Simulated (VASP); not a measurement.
# Mo8Se15 (a cell with a defect) in VASP: a series of runs, part 2 of 2

VASP 6.6.1. Earlier steps stand in the parts before.

### Step 3. Single point, PBE

INCAR reads:

```
  ALGO = Normal
  EDIFF = 1E-7
  ENCUT = 520
  GGA = PE
  ISIF = 2
  ISMEAR = 0
  LASPH = True
  LCHARG = True
  LELF = True
  LREAL = Auto
  LVHAR = True
  LWAVE = False
  NBANDS = 118
  NELM = 100
  PREC = Accurate
  SIGMA = 0.1
```

KPOINTS reads:

```
k-points
0
Gamma
  3 3 1
```

POSCAR reads:

```
Mo8Se15
1.0
    3.2951700000      5.7074000000      0.0000000000
   -3.2951700000      5.7074000000      0.0000000000
    0.0000000000      0.0000000000     12.9281320000
Se Mo
15 8
Direct
    0.1811547722      0.1279444674      0.6255614500
    0.3152068390      0.3699433169      0.1147810836
    0.1853277210      0.1322378956      0.8814186767
    0.3153597563      0.3696358634      0.3727752780
    0.1811274921      0.6378517279      0.6253533767
    0.3146390013      0.8698910824      0.1149750018
    0.1847322878      0.6306449418      0.8814581256
    0.3142658720      0.8715054074      0.3727004799
    0.6910057389      0.1279440456      0.6255611406
    0.6825393447      0.1322348081      0.8814197596
    0.8143119386      0.3717347727      0.3723397162
    0.6846610842      0.6307846529      0.6236484900
    0.8158314095      0.8698932637      0.1149765488
    0.8128436869      0.3746656869      1.1125046526
    0.8145897990      0.8715049202      0.3727005572
    0.1470530349      0.2046333722      0.2431699336
    0.3508050170      0.2984969419      0.7529059109
    0.1485547644      0.7032514872      0.2439978954
    0.3600518848      0.7934768674      0.7531238852
    0.6486688529      0.2046344025      0.2431710165
    0.8467545293      0.3065939306      0.7532665972
    0.6478739954      0.7046106736      0.2436608011
    0.8465786014      0.7934769405      0.7531240399
```

Potentials or basis: VASP PAW PBE potentials, release 64 (Se, Mo_sv).

Command:

```bash
cat potpaw_PBE.64/Se/POTCAR potpaw_PBE.64/Mo_sv/POTCAR > POTCAR
mpirun -np 1 vasp_std > vasp.out
```

OUTCAR:

```text
EDIFF = 1E-7
   ENCUT = 520
   GGA = PE
   ISIF = 2
   ISMEAR = 0
   LASPH = True
   LREAL = Auto
   NELM = 100
   PREC = Accurate

 ion  position               nearest neighbor table
   1  0.181  0.128  0.626-  19 2.52  21 2.52  17 2.55
   2  0.315  0.370  0.115-  16 2.53  20 2.53  18 2.53
   3  0.185  0.132  0.881-  17 2.52  21 2.55  19 2.55
   4  0.315  0.370  0.373-  18 2.53  20 2.54  16 2.54
   5  0.181  0.638  0.625-  23 2.53  19 2.53  17 2.54
   6  0.315  0.870  0.115-  22 2.53  18 2.53  16 2.53
   7  0.185  0.631  0.881-  17 2.52  19 2.55  23 2.55
   8  0.314  0.872  0.373-  18 2.53  22 2.53  16 2.53
   9  0.691  0.128  0.626-  23 2.52  21 2.52  17 2.55
  10  0.683  0.132  0.881-  17 2.52  21 2.55  23 2.55
  11  0.814  0.372  0.372-  22 2.53  16 2.53  20 2.53
  12  0.685  0.631  0.624-  21 2.50  19 2.50  23 2.50
  13  0.816  0.870  0.115-  22 2.53  18 2.53  20 2.53
  14  0.813  0.375  0.113-  22 2.53  20 2.55  16 2.55
  15  0.815  0.872  0.373-  18 2.53  22 2.53  20 2.53
  16  0.147  0.205  0.243-   2 2.53  11 2.53   6 2.53   8 2.53   4 2.54  14 2.55  20 3.28  18 3.29
                            22 3.29  22 3.30  18 3.30  20 3.31
  17  0.351  0.298  0.753-   3 2.52  10 2.52   7 2.52   5 2.54   9 2.55   1 2.55  23 3.29  19 3.29
                            21 3.30  21 3.30  19 3.30  23 3.30
  18  0.149  0.703  0.244-  13 2.53   6 2.53   4 2.53   8 2.53  15 2.53   2 2.53  20 3.29  16 3.29
                            22 3.30  22 3.30  16 3.30  20 3.30
  19  0.360  0.793  0.753-  12 2.50   1 2.52   5 2.53   7 2.55   3 2.55  23 3.21  21 3.21  17 3.29
                            17 3.30  21 3.38  23 3.38
  20  0.649  0.205  0.243-   2 2.53  11 2.53  13 2.53  15 2.53   4 2.54  14 2.55  16 3.28  18 3.29
                            22 3.29  22 3.30  18 3.30  16 3.31
  21  0.847  0.307  0.753-  12 2.50   9 2.52   1 2.52   3 2.55  10 2.55  19 3.21  23 3.21  17 3.30
                            17 3.30  23 3.38  19 3.38
  22  0.648  0.705  0.244-  11 2.53   6 2.53  13 2.53   8 2.53  15 2.53  14 2.53  16 3.29  20 3.29
                            18 3.30  18 3.30  20 3.30  16 3.30
  23  0.847  0.793  0.753-  12 2.50   9 2.52   5 2.53   7 2.55  10 2.55  19 3.21  21 3.21  17 3.29
                            17 3.30  21 3.38  19 3.38

  LATTYP: Found a hexagonal cell.
 ALAT       =     6.5903383896
 C/A-ratio  =     1.9616795430

  Lattice vectors:

 A1 = (   3.2951700000,  -5.7074000000,   0.0000000000)
 A2 = (   3.2951700000,   5.7074000000,   0.0000000000)
 A3 = (   0.0000000000,   0.0000000000,  12.9281320000)

Analysis of symmetry for initial positions (statically):
=====================================================================
 Subroutine PRICEL returns:
 Original cell was already a primitive cell.

 Routine SETGRP: Setting up the symmetry group for a
 hexagonal supercell.

 Subroutine GETGRP returns: Found  1 space group operations
 (whereof  1 operations were pure point group operations)
 out of a pool of 24 trial point group operations.

The static configuration has the point symmetry C_1 .

Analysis of symmetry for dynamics (positions and initial velocities):
=====================================================================
 Subroutine PRICEL returns:
 Original cell was already a primitive cell.

 Routine SETGRP: Setting up the symmetry group for a
 hexagonal supercell.

 Subroutine GETGRP returns: Found  1 space group operations
 (whereof  1 operations were pure point group operations)
[... 106 lines left out ...]
   k-points           NKPTS =      5   k-points in BZ     NKDIM =      5   number of bands    NBANDS=    118
   number of dos      NEDOS =    301   number of ions     NIONS =     23
   total plane-waves  NPLWV = 240000
   dimension x,y,z NGX =    50 NGY =   50 NGZ =   96
   dimension x,y,z NGXF=   100 NGYF=  100 NGZF=  192
   ions per type =              15   8
   NGX,Y,Z   is equivalent  to a cutoff of  12.61, 12.61, 12.34 a.u.
   NGXF,Y,Z  is equivalent  to a cutoff of  25.23, 25.23, 24.69 a.u.
 SYSTEM =  unknown system
   PREC   = accura    normal or accurate (medium, high low for compatibility)
   ISTART =      0    job   : 0-new  1-cont  2-samecut
   ICHARG =      2    charge: 1-file 2-atom 10-const
   ISPIN  =      1    spin polarized calculation?
   LNONCOLLINEAR =      F non collinear calculations
   LSORBIT =      F    spin-orbit coupling
   LASPH  =      T    aspherical Exc in radial PAW
   ENCUT  =  520.0 eV  38.22 Ry    6.18 a.u.  12.25 12.25 24.04*2*pi/ulx,y,z
   NELM   =    100;   NELMIN=  2; NELMDL= -5     # of ELM steps
   EDIFF  = 0.1E-06   stopping-criterion for ELM
   LREAL  =      T    real-space projection
   EDIFFG = 0.1E-05   stopping-criterion for IOM
   NSW    =      0    number of steps for IOM
   IBRION =     -1    ionic relax: 0-MD 1-quasi-New 2-CG
   NFREE  =      0    steps in history (QN), initial steepest desc. (CG)
   ISIF   =      2    stress and relaxation
   ISYM   =      2    0-nonsym 1-usesym 2-fastsym
   POTIM  = 0.5000    time-step for ionic-motion
   TEBEG  =    0.0;   TEEND  =   0.0 temperature during run
   PSTRESS=    0.0 pullay stress
   NELECT =     202.0000    total number of electrons
   NUPDOWN=      -1.0000    fix difference up-down
   EMIN   =  10.00;   EMAX   =-10.00  energy-range for DOS
   EFERMI =   0.00;   METHOD = LEGACY
   ISMEAR =     0;   SIGMA  =   0.10  broadening in eV -4-tet -1-fermi 0-gaus
   EFERMI_NEDOS =   21; number of points for ismear=-14 and -15
   IALGO  =     38    algorithm
   IMIX   =      4    mixing-type and parameters
     AMIX     =   0.40;   BMIX     =  1.00
     AMIX_MAG =   1.60;   BMIX_MAG =  1.00
  volume/ion in A,a.u.               =      21.14       142.68
  Fermi-wavevector in a.u.,A,eV,Ry     =   1.221513  2.308324 20.301161  1.492093
  Thomas-Fermi vector in A             =   2.356692
   LORBIT       =      0    0 simple, 1 ext, 2 COOP (PROOUT), +10 PAW based schemes
   GGA     = PE    functional components
   LHFCALC =     F    Hartree Fock is set to
   AEXX    =    0.0000 exact exchange contribution
   IVDW    =     0    specifies the selected vdW correction
   LEPSILON=     F    determine dielectric tensor
   LRPA    =     F    only Hartree local field effects (RPA)
 non-spin polarized calculation
 Gauss-broadening in eV      SIGMA  =   0.10
  energy-cutoff  :      520.00
  volume of cell :      486.27
 maximum number of plane-waves:     13093
 NGX is ok and might be reduce to    50

 number of electron     201.9999998 magnetization

 Free energy of the ion-electron system (eV)
  ---------------------------------------------------
  ext. energy  EPLUGINS =         0.00000000
  ---------------------------------------------------
  free energy    TOTEN  =      -153.12808666 eV

  energy without entropy =     -153.12533405  energy(sigma->0) =     -153.12671035

 E-fermi :   6.1480     XC(G=0): -10.4209

 val. band max:        6.0207416855   @ k =   0.0000   0.0000   0.0000
 cond. band min:       6.2952217104   @ k =  -0.3333   0.3333   0.0000
 fundamental gap:      0.2744800249
 Fermi energy:         6.1479851692

 k-point     1 :       0.0000    0.0000    0.0000
  band No.  band energies     occupation
      1     -55.2606      2.00000
      2     -55.1923      2.00000
      3     -55.1706      2.00000
      4     -55.1688      2.00000
      5     -55.1650      2.00000
      6     -55.1617      2.00000
[... 569 lines left out ...]
    112       7.7539      0.00000
    113       7.7719      0.00000
 [bands above 113 left out]

------------------------ aborting loop because EDIFF is reached ----------------------------------------

  FORCE on cell =-STRESS in cart. coord.  units (eV):
  Direction    XX          YY          ZZ          XY          YZ          ZX
  --------------------------------------------------------------------------------------
  -------------------------------------------------------------------------------------
  Total        1.2730509      0.9455832     11.2732836     -0.2779768     -0.0853444      0.1494151
  in kB        4.1944444      3.1155046     37.1431819     -0.9158772     -0.2811926      0.4922925
  external PRESSURE =      14.8177103 kB  Pullay stress =       0.0000000 kB

 VOLUME and BASIS-vectors are now :
 -----------------------------------------------------------------------------
  energy-cutoff  :      520.00
  volume of cell :      486.27
      direct lattice vectors                 reciprocal lattice vectors
     3.295170000  5.707400000  0.000000000     0.151737240  0.087605565  0.000000000
    -3.295170000  5.707400000  0.000000000    -0.151737240  0.087605565  0.000000000
     0.000000000  0.000000000 12.928132000     0.000000000  0.000000000  0.077350695

 POSITION                                       TOTAL-FORCE (eV/Angst)
 -----------------------------------------------------------------------------------
      0.17534      1.76415      8.08734        -0.030701      0.021204     -0.071918
     -0.18037      3.91043      1.48390         0.028081     -0.017030     -0.026128
      0.17494      1.81247     11.39510        -0.047349      0.011043      0.013924
     -0.17885      3.90954      4.81929         0.033866     -0.018527      0.043618
     -1.50498      4.67424      8.08465        -0.040839      0.024477     -0.055174
     -1.82965      6.76059      1.48641         0.023467     -0.002302     -0.025689
[... 15 lines left out ...]
     -0.18696      7.71917      3.15008         0.038463     -0.022172      0.018971
      0.17498      9.36045      9.73649        -0.032377      0.007412     -0.013038
 -----------------------------------------------------------------------------------
    total drift:                               -0.028302      0.016712      0.002001

  FREE ENERGIE OF THE ION-ELECTRON SYSTEM (eV)
  ---------------------------------------------------
  free  energy   TOTEN  =      -153.1280866611 eV

  energy  without entropy=     -153.1253340473  energy(sigma->0) =     -153.12671035
```

It took 14 min on 1 thread of Intel Xeon Platinum 8259CL at 2.50GHz (Skylake/Cascade Lake), shared host; peak memory 0.6 GiB.

What came out:

* Free energy: -153.1281 eV
* Pressure: 1.5 GPa
* Largest force: 0.161 eV/Å
* Band gap on the k mesh: 0.27 eV

Forces on the atoms (eV/Å):
```
Se  -0.031  0.021 -0.072
Se   0.028 -0.017 -0.026
Se  -0.047  0.011  0.014
Se   0.034 -0.019  0.044
Se  -0.041  0.024 -0.055
Se   0.023 -0.002 -0.026
Se  -0.043  0.024  0.017
Se   0.036 -0.013  0.063
Se  -0.034  0.015 -0.073
Se  -0.034  0.035  0.014
Se   0.040 -0.019  0.077
Se  -0.036  0.020 -0.080
Se   0.013 -0.022 -0.025
Se   0.090 -0.053  0.123
Se   0.029 -0.022  0.061
Mo   0.007 -0.034 -0.004
Mo  -0.039  0.022 -0.029
Mo   0.028 -0.017  0.008
Mo  -0.023  0.024 -0.013
Mo   0.033  0.011 -0.005
Mo  -0.040  0.023 -0.018
Mo   0.038 -0.022  0.019
Mo  -0.032  0.007 -0.013
```

Caveat: the k points lie up to 0.49 Å⁻¹ apart.
